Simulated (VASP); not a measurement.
Write the native input for VASP 6.6.1 that does the following.

| Quantity | Value |
| --- | --- |
| Task | single point |
| Functional | PBEsol |
| Dispersion | D3(BJ) |
| Potentials or basis | VASP PAW PBE potentials, release 64 (Pb_d) |
| Cutoff | 500 eV |
| k mesh | 7 × 7 × 2 |
| Occupations | fermi-dirac, width 0.05 eV |
| Spin | no spin polarisation |
| Dipole correction | no |
| Further INCAR settings | ALGO = Normal; EDIFF = 1e-06; NBANDS = 13 |

The structure of Pb lies in POSCAR:

```
Pb
1.0
    3.1866360000      0.0000000000      0.0000000000
    0.0000000000      3.1866360000      0.0000000000
    0.0000000000      0.0000000000     13.4984900000
Pb
1
Direct
    0.5000000000      0.5000000000      0.0000000000
```

The input as run:

INCAR

```
PREC = Accurate ; ENCUT = 500
EDIFF = 1E-6 ; ISMEAR = -1
SIGMA = 0.05 ; LREAL = F
LASPH = T ; NELM = 120
ALGO = Normal ; ISIF = 2
LWAVE = F ; LCHARG = T
GGA = PS ; IVDW = 12
LELF = T ; LVHAR = T
NBANDS = 13 ; GGA_COMPAT = F
```

KPOINTS

```
regular mesh
0
Gamma
  7 7 2
```

Potentials or basis: VASP PAW PBE potentials, release 64 (Pb_d).

Command:

```bash
$ cat potpaw_PBE.64/Pb_d/POTCAR > POTCAR
$ mpirun -np 1 vasp_std > vasp.out
```

Results of the run:

| Item | Value |
| --- | --- |
| Pressure | -0.8 GPa |
| Band gap on the k mesh | zero (bands 7 and 8 overlap by 1.36 eV) |
| Dispersion energy per atom | -0.140 eV |

Caveat: the PAW data sets were made with another functional, which shifts forces and pressure a little; spin-orbit coupling is left out, which moves the levels of the heavy elements.

It took 40 s on 1 thread of Intel Xeon 8481C, with other jobs on the host, peak memory 0.24 GiB.
